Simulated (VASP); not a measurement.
# Cd4S3 (P-43m) in VASP: a series of runs

The runs below take Cd4S3 through relaxation of cell and atoms, single point, with PBE.

Everything below comes from runs of VASP 6.6.1. Logs are shortened: lines on timing, memory, paths and dates and some standing lists are left out, and cuts for length are marked.

## 1. The cell of the first run

The structure is cubic, space group P-43m (No. 215). Conventional cell: a = 5.568 Å, b = 5.568 Å, c = 5.568 Å, α = 90.00°, β = 90.00°, γ = 90.00°. Cd (site symmetry 3m) has 3 S at 2.56 Å and 3 Cd at 3.32 Å within 3.4 Å. S (site symmetry -42m) has 4 Cd at 2.56 Å within 3.4 Å.

## 2. Relaxation of cell and atoms, PBE (atoms taken out)

INCAR

```
SYSTEM = Cd4S3
ALGO = Normal
EDIFF = 1E-7
EDIFFG = -0.01
ENCUT = 600
GGA = PE
IBRION = 2
ISIF = 3
ISMEAR = 0
LASPH = .TRUE.
LCHARG = .FALSE.
LREAL = .FALSE.
LWAVE = .FALSE.
NELM = 100
NSW = 100
PREC = Accurate
SIGMA = 0.02
```

KPOINTS

```
k-points
0
G
  6 6 6
  0 0 0
```

POSCAR

```
Cd4S3
1.0
    5.5679571750      0.0000000000      0.0000000000
    0.0000000000      5.5679571750      0.0000000000
    0.0000000000      0.0000000000      5.5679571750
Cd S
4 3
Direct
    0.7893312680      0.7893312680      0.2106687320
    0.7893312680      0.2106687320      0.7893312680
    0.2106687320      0.7893312680      0.7893312680
    0.2106687320      0.2106687320      0.2106687320
    0.5000000000      0.0000000000      0.5000000000
    0.0000000000      0.5000000000      0.5000000000
    0.5000000000      0.5000000000      0.0000000000
```

Potentials or basis: VASP PAW PBE potentials, release 64 (Cd, S).

Run with:

```
> cat potpaw_PBE.64/Cd/POTCAR potpaw_PBE.64/S/POTCAR > POTCAR
> mpirun -np 1 vasp_std > vasp.out
```

OUTCAR:

```text
SYSTEM = Cd4S3
   EDIFF = 1E-7
   EDIFFG = -0.01
   ENCUT = 600
   GGA = PE
   IBRION = 2
   ISIF = 3
   ISMEAR = 0
   LASPH = .TRUE.
   LREAL = .FALSE.
   NELM = 100
   NSW = 100
   PREC = Accurate

 ion  position               nearest neighbor table
   1  0.789  0.789  0.211-   5 2.56   6 2.56   7 2.56   2 3.32   3 3.32   4 3.32
   2  0.789  0.211  0.789-   5 2.56   6 2.56   7 2.56   1 3.32   3 3.32   4 3.32
   3  0.211  0.789  0.789-   5 2.56   6 2.56   7 2.56   1 3.32   2 3.32   4 3.32
   4  0.211  0.211  0.211-   5 2.56   6 2.56   7 2.56   1 3.32   2 3.32   3 3.32
   5  0.500  0.000  0.500-   1 2.56   2 2.56   3 2.56   4 2.56
   6  0.000  0.500  0.500-   1 2.56   2 2.56   3 2.56   4 2.56
   7  0.500  0.500  0.000-   1 2.56   2 2.56   3 2.56   4 2.56

  LATTYP: Found a simple cubic cell.
 ALAT       =     5.5679571750

  Lattice vectors:

 A1 = (   5.5679571750,   0.0000000000,   0.0000000000)
 A2 = (   0.0000000000,   5.5679571750,   0.0000000000)
 A3 = (   0.0000000000,   0.0000000000,   5.5679571750)

Analysis of symmetry for initial positions (statically):
=====================================================================
 Subroutine PRICEL returns:
 Original cell was already a primitive cell.

 Routine SETGRP: Setting up the symmetry group for a
 simple cubic supercell.

 Subroutine GETGRP returns: Found 24 space group operations
 (whereof 24 operations were pure point group operations)
 out of a pool of 48 trial point group operations.

The static configuration has the point symmetry T_d .

Analysis of symmetry for dynamics (positions and initial velocities):
=====================================================================
 Subroutine PRICEL returns:
 Original cell was already a primitive cell.

 Routine SETGRP: Setting up the symmetry group for a
 simple cubic supercell.

 Subroutine GETGRP returns: Found 24 space group operations
 (whereof 24 operations were pure point group operations)
 out of a pool of 48 trial point group operations.

The dynamic configuration has the point symmetry T_d .

 Subroutine INISYM returns: Found 24 space group operations
 (whereof 24 operations are pure point group operations),
 and found     1 'primitive' translations

----------------------------------------------------------------------------------------

                                     Primitive cell

  volume of cell :     172.6186

  direct lattice vectors                    reciprocal lattice vectors
     5.567957175  0.000000000  0.000000000     0.179599082  0.000000000  0.000000000
     0.000000000  5.567957175  0.000000000     0.000000000  0.179599082  0.000000000
     0.000000000  0.000000000  5.567957175     0.000000000  0.000000000  0.179599082

  length of vectors
     5.567957175  5.567957175  5.567957175     0.179599082  0.179599082  0.179599082

  position of ions in fractional coordinates (direct lattice)
     0.789331268  0.789331268  0.210668732
     0.789331268  0.210668732  0.789331268
     0.210668732  0.789331268  0.789331268
     0.210668732  0.210668732  0.210668732
     0.500000000  0.000000000  0.500000000
     0.000000000  0.500000000  0.500000000
     0.500000000  0.500000000  0.000000000

  ion indices of the primitive-cell ions
   primitive index   ion index
                 1           1
                 2           2
                 3           3
                 4           4
                 5           5
                 6           6
                 7           7

----------------------------------------------------------------------------------------

 KPOINTS: k-points

Automatic generation of k-mesh.
 Grid dimensions read from file:
 generate k-points for:    6    6    6

 Generating k-lattice:

  Cartesian coordinates                     Fractional coordinates (reciprocal lattice)
     0.029933180  0.000000000  0.000000000     0.166666667  0.000000000  0.000000000
     0.000000000  0.029933180  0.000000000     0.000000000  0.166666667  0.000000000
     0.000000000  0.000000000  0.029933180     0.000000000  0.000000000  0.166666667

  Length of vectors
     0.029933180  0.029933180  0.029933180

  Shift w.r.t. Gamma in fractional coordinates (k-lattice)
     0.000000000  0.000000000  0.000000000

 Subroutine IBZKPT returns following result:
 ===========================================

 Found     20 irreducible k-points:

 Following reciprocal coordinates:
            Coordinates               Weight
  0.000000  0.000000  0.000000      1.000000
  0.166667  0.000000  0.000000      6.000000
  0.333333  0.000000  0.000000      6.000000
  0.500000  0.000000  0.000000      3.000000
  0.166667  0.166667  0.000000     12.000000
  0.333333  0.166667  0.000000     24.000000
[... 12 lines left out ...]
  0.500000  0.500000  0.333333      6.000000
  0.500000  0.500000  0.500000      1.000000
   k-points           NKPTS =     20   k-points in BZ     NKDIM =     20   number of bands    NBANDS=     39
   number of dos      NEDOS =    301   number of ions     NIONS =      7
   total plane-waves  NPLWV = 110592
   dimension x,y,z NGX =    48 NGY =   48 NGZ =   48
   dimension x,y,z NGXF=    96 NGYF=   96 NGZF=   96
   ions per type =               4   3
   NGX,Y,Z   is equivalent  to a cutoff of  14.33, 14.33, 14.33 a.u.
   NGXF,Y,Z  is equivalent  to a cutoff of  28.66, 28.66, 28.66 a.u.
 SYSTEM =  Cd4S3
   PREC   = accura    normal or accurate (medium, high low for compatibility)
   ISTART =      0    job   : 0-new  1-cont  2-samecut
   ICHARG =      2    charge: 1-file 2-atom 10-const
   ISPIN  =      1    spin polarized calculation?
   LNONCOLLINEAR =      F non collinear calculations
   LSORBIT =      F    spin-orbit coupling
   LASPH  =      T    aspherical Exc in radial PAW
   ENCUT  =  600.0 eV  44.10 Ry    6.64 a.u.  11.12 11.12 11.12*2*pi/ulx,y,z
   NELM   =    100;   NELMIN=  2; NELMDL= -5     # of ELM steps
   EDIFF  = 0.1E-06   stopping-criterion for ELM
   LREAL  =      F    real-space projection
   EDIFFG = -.1E-01   stopping-criterion for IOM
   NSW    =    100    number of steps for IOM
   IBRION =      2    ionic relax: 0-MD 1-quasi-New 2-CG
   NFREE  =      1    steps in history (QN), initial steepest desc. (CG)
   ISIF   =      3    stress and relaxation
   ISYM   =      2    0-nonsym 1-usesym 2-fastsym
   POTIM  = 0.5000    time-step for ionic-motion
   TEBEG  =    0.0;   TEEND  =   0.0 temperature during run
   PSTRESS=    0.0 pullay stress
   NELECT =      66.0000    total number of electrons
   NUPDOWN=      -1.0000    fix difference up-down
   EMIN   =  10.00;   EMAX   =-10.00  energy-range for DOS
   EFERMI =   0.00;   METHOD = LEGACY
   ISMEAR =     0;   SIGMA  =   0.02  broadening in eV -4-tet -1-fermi 0-gaus
   EFERMI_NEDOS =   21; number of points for ismear=-14 and -15
   IALGO  =     38    algorithm
   IMIX   =      4    mixing-type and parameters
     AMIX     =   0.40;   BMIX     =  1.00
     AMIX_MAG =   1.60;   BMIX_MAG =  1.00
  volume/ion in A,a.u.               =      24.66       166.41
  Fermi-wavevector in a.u.,A,eV,Ry     =   1.188211  2.245393 19.209324  1.411846
  Thomas-Fermi vector in A             =   2.324346
   LORBIT       =      0    0 simple, 1 ext, 2 COOP (PROOUT), +10 PAW based schemes
   GGA     = PE    functional components
   LHFCALC =     F    Hartree Fock is set to
   AEXX    =    0.0000 exact exchange contribution
   IVDW    =     0    specifies the selected vdW correction
   LEPSILON=     F    determine dielectric tensor
   LRPA    =     F    only Hartree local field effects (RPA)
 conjugate gradient relaxation of ions
 non-spin polarized calculation
 Gauss-broadening in eV      SIGMA  =   0.02
  energy-cutoff  :      600.00
  volume of cell :      172.62
 maximum number of plane-waves:      5832
 NGX is ok and might be reduce to    48

--------------------------------------- Ionic step        1  -------------------------------------------

 number of electron      66.0000009 magnetization

 Free energy of the ion-electron system (eV)
  ---------------------------------------------------
  ext. energy  EPLUGINS =         0.00000000
  ---------------------------------------------------
  free energy    TOTEN  =       -17.97314120 eV

  energy without entropy =      -17.97314120  energy(sigma->0) =      -17.97314120

------------------------ aborting loop because EDIFF is reached ----------------------------------------

  FORCE on cell =-STRESS in cart. coord.  units (eV):
  Direction    XX          YY          ZZ          XY          YZ          ZX
  --------------------------------------------------------------------------------------
  -------------------------------------------------------------------------------------
  Total        0.4140171      0.4140171      0.4140171      0.0000000      0.0000000     -0.0000000
  in kB        3.8427417      3.8427417      3.8427417      0.0000000      0.0000000     -0.0000000
  external PRESSURE =       3.8427417 kB  Pullay stress =       0.0000000 kB
[... 190 lines left out ...]
  energy  without entropy=      -17.9749172296  energy(sigma->0) =      -17.97491723

--------------------------------------- Ionic step        6  -------------------------------------------

 number of electron      65.9999999 magnetization

 Free energy of the ion-electron system (eV)
  ---------------------------------------------------
  ext. energy  EPLUGINS =         0.00000000
  ---------------------------------------------------
  free energy    TOTEN  =       -17.97502904 eV

  energy without entropy =      -17.97502904  energy(sigma->0) =      -17.97502904

 E-fermi :   1.5230     XC(G=0):  -9.3945

 val. band max:        1.4320707806   @ k =   0.5000   0.0000   0.0000
 cond. band min:       2.0149992977   @ k =   0.5000   0.0000   0.0000
 fundamental gap:      0.5829285171
 Fermi energy:         1.5230224485

 k-point     1 :       0.0000    0.0000    0.0000
  band No.  band energies     occupation
      1     -10.9043      2.00000
      2     -10.3558      2.00000
      3     -10.3558      2.00000
      4      -6.5910      2.00000
      5      -6.5910      2.00000
      6      -6.5910      2.00000
[... 863 lines left out ...]
  FREE ENERGIE OF THE ION-ELECTRON SYSTEM (eV)
  ---------------------------------------------------
  free  energy   TOTEN  =       -17.9750290438 eV

  energy  without entropy=      -17.9750290438  energy(sigma->0) =      -17.97502904

 reached required accuracy - stopping structural energy minimisation
```

It took 17 min on 1 thread of Intel Xeon 8259CL, shared host; peak memory 0.41 GiB.

What came out:

| Quantity | Value |
| --- | --- |
| Free energy | -17.9750 eV |
| Relaxed volume | 24.92 Å³/atom |
| Relaxed cell | a = 5.587 Å, b = 5.587 Å, c = 5.587 Å, α = 90.00°, β = 90.00°, γ = 90.00° |
| Space group after relaxing (to 0.1 Å) | P-43m (No. 215) |
| Energy gained by relaxing | 0.3 meV/atom |
| Ionic steps | 6 |
| Pressure after relaxing | 0.0 GPa |
| Largest force after relaxing | 0.005 eV/Å |
| Band gap on the k mesh | 0.58 eV |

Forces in eV/Å, atoms in the order of the input:
```
Cd   0.003  0.003 -0.003
Cd   0.003 -0.003  0.003
Cd  -0.003  0.003  0.003
Cd  -0.003 -0.003 -0.003
S    0.000  0.000  0.000
S    0.000  0.000  0.000
S    0.000  0.000  0.000
```

The path:
```csv
step,energy change (eV),largest force (eV/Å),pressure (GPa),volume (Å³)
1,0.0000,0.0097,0.38,172.62
2,-0.0013,0.0365,-0.08,174.10
3,-0.0014,0.0277,0.01,173.81
4,-0.0016,0.0232,0.01,173.89
5,-0.0018,0.0136,0.01,174.07
6,-0.0019,0.0052,0.01,174.43
```

Final structure:
```yaml
crystal:
  lattice:
    - [5.58741, 0.00000, 0.00000]
    - [0.00000, 5.58741, 0.00000]
    - [0.00000, 0.00000, 5.58741]
  atoms:
    - { symbol: Cd, position: [0.78837, 0.78837, 0.21163] }
    - { symbol: Cd, position: [0.78837, 0.21163, 0.78837] }
    - { symbol: Cd, position: [0.21163, 0.78837, 0.78837] }
    - { symbol: Cd, position: [0.21163, 0.21163, 0.21163] }
    - { symbol: S, position: [0.50000, 0.00000, 0.50000] }
    - { symbol: S, position: [0.00000, 0.50000, 0.50000] }
    - { symbol: S, position: [0.50000, 0.50000, 0.00000] }
```

Caveat: the cell differs from its parent crystal (atoms taken out). A k mesh can miss the band edges.

## 3. Single point, PBE (atoms taken out)

INCAR

```
PREC = Accurate
ENCUT = 500
EDIFF = 1E-6
ISMEAR = 0
SIGMA = 0.1
LREAL = False
LASPH = True
NELM = 120
ALGO = Normal
ISIF = 2
LWAVE = False
LCHARG = True
GGA = PE
LELF = True
LVHAR = True
NBANDS = 42
GGA_COMPAT = False
```

KPOINTS

```
regular mesh
0
Gamma
  4 4 4
```

POSCAR is that of step 2.

Potentials or basis: VASP PAW PBE potentials, release 64 (Cd, S).

Run with:

```
> cat potpaw_PBE.64/Cd/POTCAR potpaw_PBE.64/S/POTCAR > POTCAR
> mpirun -np 1 vasp_std > vasp.out
```

OUTCAR:

```text
PREC = Accurate
   ENCUT = 500
   EDIFF = 1E-6
   ISMEAR = 0
   LREAL = False
   LASPH = True
   NELM = 120
   ISIF = 2
   GGA = PE

 ion  position               nearest neighbor table
   1  0.789  0.789  0.211-   5 2.56   6 2.56   7 2.56   2 3.32   3 3.32   4 3.32
   2  0.789  0.211  0.789-   5 2.56   6 2.56   7 2.56   1 3.32   3 3.32   4 3.32
   3  0.211  0.789  0.789-   5 2.56   6 2.56   7 2.56   1 3.32   2 3.32   4 3.32
   4  0.211  0.211  0.211-   5 2.56   6 2.56   7 2.56   1 3.32   2 3.32   3 3.32
   5  0.500  0.000  0.500-   1 2.56   2 2.56   3 2.56   4 2.56
   6  0.000  0.500  0.500-   1 2.56   2 2.56   3 2.56   4 2.56
   7  0.500  0.500  0.000-   1 2.56   2 2.56   3 2.56   4 2.56

  LATTYP: Found a simple cubic cell.
 ALAT       =     5.5679571750

  Lattice vectors:

 A1 = (   5.5679571750,   0.0000000000,   0.0000000000)
 A2 = (   0.0000000000,   5.5679571750,   0.0000000000)
 A3 = (   0.0000000000,   0.0000000000,   5.5679571750)

Analysis of symmetry for initial positions (statically):
=====================================================================
 Subroutine PRICEL returns:
 Original cell was already a primitive cell.

 Routine SETGRP: Setting up the symmetry group for a
 simple cubic supercell.

 Subroutine GETGRP returns: Found 24 space group operations
 (whereof 24 operations were pure point group operations)
 out of a pool of 48 trial point group operations.

The static configuration has the point symmetry T_d .

Analysis of symmetry for dynamics (positions and initial velocities):
=====================================================================
 Subroutine PRICEL returns:
 Original cell was already a primitive cell.

 Routine SETGRP: Setting up the symmetry group for a
 simple cubic supercell.

 Subroutine GETGRP returns: Found 24 space group operations
 (whereof 24 operations were pure point group operations)
 out of a pool of 48 trial point group operations.

The dynamic configuration has the point symmetry T_d .
[... 117 lines left out ...]
  Thomas-Fermi vector in A             =   2.324346
   LORBIT       =      0    0 simple, 1 ext, 2 COOP (PROOUT), +10 PAW based schemes
   GGA     = PE    functional components
   LHFCALC =     F    Hartree Fock is set to
   AEXX    =    0.0000 exact exchange contribution
   IVDW    =     0    specifies the selected vdW correction
   LEPSILON=     F    determine dielectric tensor
   LRPA    =     F    only Hartree local field effects (RPA)
 non-spin polarized calculation
 Gauss-broadening in eV      SIGMA  =   0.10
  energy-cutoff  :      500.00
  volume of cell :      172.62
 maximum number of plane-waves:      4416
 NGX is ok and might be reduce to    42

 number of electron      65.9999995 magnetization

 Free energy of the ion-electron system (eV)
  ---------------------------------------------------
  ext. energy  EPLUGINS =         0.00000000
  ---------------------------------------------------
  free energy    TOTEN  =       -17.96115864 eV

  energy without entropy =      -17.96115810  energy(sigma->0) =      -17.96115837

 E-fermi :   1.7767     XC(G=0):  -9.4448

 val. band max:        1.4737057942   @ k =   0.5000   0.0000   0.0000
 cond. band min:       2.0797672973   @ k =   0.5000   0.0000   0.0000
 fundamental gap:      0.6060615031
 Fermi energy:         1.7767374147

 k-point     1 :       0.0000    0.0000    0.0000
  band No.  band energies     occupation
      1     -10.8595      2.00000
      2     -10.2972      2.00000
      3     -10.2972      2.00000
      4      -6.5425      2.00000
      5      -6.5425      2.00000
      6      -6.5425      2.00000
[... 439 lines left out ...]
     41       8.3909      0.00000
     42       9.0203      0.00000

------------------------ aborting loop because EDIFF is reached ----------------------------------------

  FORCE on cell =-STRESS in cart. coord.  units (eV):
  Direction    XX          YY          ZZ          XY          YZ          ZX
  --------------------------------------------------------------------------------------
  -------------------------------------------------------------------------------------
  Total        0.4553334      0.4553334      0.4553334      0.0000000     -0.0000000      0.0000000
  in kB        4.2262234      4.2262234      4.2262234      0.0000000     -0.0000000      0.0000000
  external PRESSURE =       4.2262234 kB  Pullay stress =       0.0000000 kB

 VOLUME and BASIS-vectors are now :
 -----------------------------------------------------------------------------
  energy-cutoff  :      500.00
  volume of cell :      172.62
      direct lattice vectors                 reciprocal lattice vectors
     5.567957175  0.000000000  0.000000000     0.179599082  0.000000000  0.000000000
     0.000000000  5.567957175  0.000000000     0.000000000  0.179599082  0.000000000
     0.000000000  0.000000000  5.567957175     0.000000000  0.000000000  0.179599082

 POSITION                                       TOTAL-FORCE (eV/Angst)
 -----------------------------------------------------------------------------------
      4.39496      4.39496      1.17299         0.006686      0.006686     -0.006686
      4.39496      1.17299      4.39496         0.006686     -0.006686      0.006686
      1.17299      4.39496      4.39496        -0.006686      0.006686      0.006686
      1.17299      1.17299      1.17299        -0.006686     -0.006686     -0.006686
      2.78398      0.00000      2.78398         0.000000     -0.000000     -0.000000
      0.00000      2.78398      2.78398         0.000000     -0.000000     -0.000000
      2.78398      2.78398      0.00000        -0.000000     -0.000000     -0.000000
 -----------------------------------------------------------------------------------
    total drift:                               -0.000000     -0.000000     -0.000000

  FREE ENERGIE OF THE ION-ELECTRON SYSTEM (eV)
  ---------------------------------------------------
  free  energy   TOTEN  =       -17.9611586432 eV

  energy  without entropy=      -17.9611580995  energy(sigma->0) =      -17.96115837
```

Run time: 65 s. Hardware: 1 thread of Intel Xeon 8481C, shared host; peak memory 0.27 GiB.

What came out:

```
Free energy            : -17.9612 eV
Pressure               : 0.4 GPa
Largest force          : 0.012 eV/Å
Band gap on the k mesh : 0.61 eV
```

Forces in eV/Å, atoms in the order of the input:
```
Cd   0.007  0.007 -0.007
Cd   0.007 -0.007  0.007
Cd  -0.007  0.007  0.007
Cd  -0.007 -0.007 -0.007
S    0.000  0.000  0.000
S    0.000  0.000  0.000
S    0.000  0.000  0.000
```

Levels at points of the mesh, in eV from the valence-band top:
| k point | band 30 | band 31 | band 32 | band 33 | band 34 | band 35 | band 36 | band 37 |
| --- | --- | --- | --- | --- | --- | --- | --- | --- |
| (0.00, 0.00, 0.00) | -1.75 | -0.62 | -0.62 | -0.62 | 2.87 | 2.87 | 3.82 | 3.82 |
| (0.50, 0.00, 0.00) | -1.71 | -0.70 | -0.70 | 0.00 | 0.61 | 2.84 | 2.84 | 5.07 |
| (0.50, 0.50, 0.00) | -1.64 | -0.86 | -0.49 | -0.28 | 1.66 | 2.66 | 2.66 | 5.66 |
| (0.50, 0.50, 0.50) | -0.71 | -0.71 | -0.30 | -0.30 | 3.50 | 3.50 | 3.50 | 4.31 |

Caveat: the cell differs from its parent crystal (atoms taken out). A k mesh can miss the band edges.
